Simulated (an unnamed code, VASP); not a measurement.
**Two plane-wave programs on LiTaO3**

The input INCAR:

```
PREC = Accurate
ENCUT = 750
EDIFF = 1E-6
ISMEAR = 0
SIGMA = 0.1
LREAL = False
LASPH = True
NELM = 120
ALGO = Normal
ISIF = 2
LWAVE = False
LCHARG = False
GGA = PS
NBANDS = 43
GGA_COMPAT = False
```

KPOINTS

```
regular mesh
0
Gamma
  6 6 6
```

POSCAR

```
LiTaO3
1.0
    2.5712631600      1.4845194800      4.6148573700
   -2.5712631600      1.4845194800      4.6148573700
    0.0000000000     -2.9690389600      4.6148573700
Li Ta O
2 2 6
Direct
    0.2815000000      0.2815000000      0.2815000000
    0.7815000000      0.7815000000      0.7815000000
    0.0000550000      0.0000550000      0.0000550000
    0.5000550000      0.5000550000      0.5000550000
    0.1123100000      0.3583600000      0.7195900000
    0.7195900000      0.1123100000      0.3583600000
    0.3583600000      0.7195900000      0.1123100000
    0.2195900000      0.8583600000      0.6123100000
    0.8583600000      0.6123100000      0.2195900000
    0.6123100000      0.2195900000      0.8583600000
```

Input for the unnamed code:

```yaml
crystal:
  lattice:
    - [2.57126316, 1.48451948, 4.61485737]
    - [-2.57126316, 1.48451948, 4.61485737]
    - [0.0, -2.96903896, 4.61485737]
  atoms:
    - { symbol: Li, position: [0.2815, 0.2815, 0.2815] }
    - { symbol: Li, position: [0.7815, 0.7815, 0.7815] }
    - { symbol: Ta, position: [5.5e-05, 5.5e-05, 5.5e-05] }
    - { symbol: Ta, position: [0.500055, 0.500055, 0.500055] }
    - { symbol: O, position: [0.11231, 0.35836, 0.71959] }
    - { symbol: O, position: [0.71959, 0.11231, 0.35836] }
    - { symbol: O, position: [0.35836, 0.71959, 0.11231] }
    - { symbol: O, position: [0.21959, 0.85836, 0.61231] }
    - { symbol: O, position: [0.85836, 0.61231, 0.21959] }
    - { symbol: O, position: [0.61231, 0.21959, 0.85836] }
basis:
  ecutwfc: 420
kpoints:
  mp_grid: { grid: [6, 6, 6] }
hamiltonian:
  xc: pbesol
scf:
  occupations: { method: gaussian, width: 0.1 }
output:
  forces: true
  stress: true
  eigenvalues: true
```

Alike in both runs: task single point; functional PBEsol; k mesh 6 × 6 × 6; occupations gaussian, width 0.1 eV; no spin polarisation.

```csv
,VASP,unnamed code
version,VASP 6.6.1,unnamed code
potentials or method,"VASP PAW PBE potentials, release 64 (Li_sv, Ta_pv, O)","scalar-relativistic, plane waves, PAW"
plane-wave cutoff (eV),750,420
valence electrons in the cell,64,68
```

The unnamed code gave:

| Quantity | Value |
| --- | --- |
| gap on the k mesh at the Fermi level (eV) | 4.29 |
| least direct gap on the mesh (eV) | 4.30 |
| pressure (GPa) | 1.0 |
| traceless stress, the component that is largest in VASP (GPa) | -0.89 |
| rms of the force components (eV/Å) | 0.332 |

Problem. What did VASP give for the same quantities?

Solution. gap on the k mesh at the Fermi level (eV): 4.26; least direct gap on the mesh (eV): 4.27; pressure (GPa): 1.8; traceless stress, the component that is largest in VASP (GPa): -1.08; rms of the force components (eV/Å): 0.402.

VASP's potentials were made for PBE, not for PBEsol. Atom by atom the forces differ by 0.072 eV/Å (rms over components). The functional is the same, so the differences come from potentials, cutoffs and numerics. VASP's potentials hold 64 valence electrons a cell and the unnamed code's 68, so a difference there can come from the potentials and not from the codes.

Spin-orbit coupling is off throughout.

Run times:

|  | unnamed code | VASP |
| --- | --- | --- |
| wall time | 15 s | not given |
| run on | 2 threads | 1 core |
| processor | Intel Xeon at 2.5 GHz (Skylake/Cascade Lake) | virtual AMD Turin |
| launch command | `dft run input.yaml --threads 2 --pin off --max-ram 5120MiB --backend cpu --events-out ev --progress --plain --runs-dir out` | `mpirun -np 1 vasp_std > vasp.out` |

Each run was timed once on a shared host, so it is rough. A run may also have computed things that aren't shown. The unnamed code was a development build.
